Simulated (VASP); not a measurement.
## AlFe: electric field gradients with r2SCAN

The system is AlFe.

```
CELL_PARAMETERS angstrom
2.84551 0.00000 0.00000
0.00000 2.84551 0.00000
0.00000 0.00000 2.84551
ATOMIC_POSITIONS crystal
Al 0.00000 0.00000 0.00000
Fe 0.50000 0.50000 0.50000
```

```json
{
  "Program": "VASP 6.6.1",
  "Task": "electric field gradients",
  "Functional": "r2SCAN",
  "Potentials or basis": "VASP PAW PBE potentials, release 64 (Al, Fe)",
  "Cutoff": "520 eV",
  "k mesh": "14 × 14 × 14",
  "Occupations": "fermi-dirac, width 0.08 eV",
  "Spin": "no spin polarisation",
  "Dipole correction": "no",
  "Further INCAR settings": "ALGO = Normal; EDIFF = 1e-08; NBANDS = 12"
}
```

```json
{"Pressure": "-0.5 GPa", "Band gap on the k mesh": "zero (an odd number of electrons rules out a gap without spin polarisation)", "Largest electric field gradient by atom": "under 0.05 V/Å² on every atom"}
```

Levels at points of the mesh, in eV from the Fermi level:
```
           k point  band 3  band 4  band 5  band 6  band 7  band 8  band 9  band 10
(0.00, 0.00, 0.00)   -2.25    0.13    0.13    0.13    7.15    7.15    7.15    10.06
(0.50, 0.00, 0.00)   -1.48   -0.93   -0.93    0.27    1.61    9.27   12.05    12.05
(0.50, 0.50, 0.00)   -2.18   -2.18   -0.68   -0.68    1.15    3.97    4.95    14.37
(0.50, 0.50, 0.50)   -3.58    1.20    1.20    3.27    3.27    3.27    5.49     6.71
```

Run time: 79 s on 1 thread of Intel(R) Xeon(R) Platinum 8259CL CPU @ 2.50GHz (Skylake/Cascade Lake), on a shared host, peak memory 0.17 GiB.

Caveat: the PAW data sets were made with another functional, which shifts forces and pressure a little; the run has no spin polarisation. Spin polarisation is off, so any magnetic state and its effect on volume and gap are missing.
